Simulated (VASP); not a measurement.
A run of VASP 6.6.1:

The input INCAR:

```
  PREC = Accurate
  ENCUT = 500
  EDIFF = 1E-6
  ISMEAR = 0
  SIGMA = 0.2
  LREAL = F
  LASPH = T
  NELM = 120
  ALGO = Normal
  ISIF = 2
  LWAVE = F
  LCHARG = F
  GGA = PE
  NBANDS = 31
  GGA_COMPAT = F
```

KPOINTS

```
Automatic mesh
0
Gamma
  4 4 4
```

The input POSCAR:

```
Hf4Te
1.0
   -3.2271139598      3.2271139598      3.2271139598
    3.2271139598     -3.2271139598      3.2271139598
    3.2271139598      3.2271139598     -3.2271139598
Hf Te
4 1
Direct
    0.5000000000      0.5000000000      0.5000000000
    0.0000000000      0.0000000000      0.5000000000
    0.0000000000      0.5000000000      0.0000000000
    0.5000000000      0.0000000000      0.0000000000
    0.0000000000      0.0000000000      0.0000000000
```

Potentials or basis: VASP PAW PBE potentials, release 64 (Hf_pv, Te).

The run is started by

```bash
$ cat potpaw_PBE.64/Hf_pv/POTCAR potpaw_PBE.64/Te/POTCAR > POTCAR
$ mpirun -np 1 vasp_std > vasp.out
```

Hardware: 1 thread of Intel Xeon 8481C, on a shared host.

Question: How long does it take, and how much memory?

Answer: Wall time 36 s on 1 thread of Intel Xeon 8481C, with other jobs on the host, peak memory 0.26 GiB. Counts: scf iterations 12, k points 8.
